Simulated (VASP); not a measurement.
**AlN: single point with PBE**

The system is AlN.

```xyz
4
Lattice="3.1131 0.0000 0.0000 0.0000 4.4025 0.0000 0.0000 0.0000 3.1131" Properties=species:S:1:pos:R:3 pbc="T T T"
Al    0.0000    0.0000    0.0000
Al    1.5565    2.2013    1.5565
N     1.5565    1.1006    0.0000
N     0.0000    3.3019    1.5565
```

```yaml
Program: VASP 6.6.1
Task: single point
Functional: PBE
Potentials_or_basis: VASP PAW PBE potentials, release 64 (Al, N)
Cutoff: 600 eV
k_mesh: 8 × 6 × 8
Occupations: gaussian, width 0.02 eV
Spin: no spin polarisation
Dipole_correction: no
Further_INCAR_settings: ALGO = Normal; EDIFF = 1e-06; NBANDS = 16
```

```
Pressure               : -0.3 GPa
Band gap on the k mesh : 3.31 eV
```

Levels at points of the mesh, in eV from the valence-band top:
```csv
k point,band 5,band 6,band 7,band 8,band 9,band 10,band 11,band 12
"(0.00, 0.00, 0.00)",-1.75,0.00,0.00,0.00,3.31,3.99,8.47,12.33
"(0.50, 0.00, 0.00)",-2.44,-2.44,-0.52,-0.52,7.71,7.71,9.03,9.03
"(0.00, 0.50, 0.00)",-0.96,-0.96,-0.96,-0.96,5.85,5.85,10.06,10.06
"(0.50, 0.50, 0.00)",-0.48,-0.48,-0.48,-0.48,7.17,7.17,9.70,9.70
"(0.50, 0.00, 0.50)",-1.75,-1.75,-1.75,-1.75,3.31,3.31,8.47,8.47
"(0.50, 0.50, 0.50)",-3.36,-3.36,-2.64,-2.64,5.99,5.99,11.29,11.29
```

Wall time 31 s on 1 thread of Intel(R) Xeon(R) Processor (Emerald Rapids) (shared host), peak memory 0.19 GiB.

A k mesh can miss the band edges.
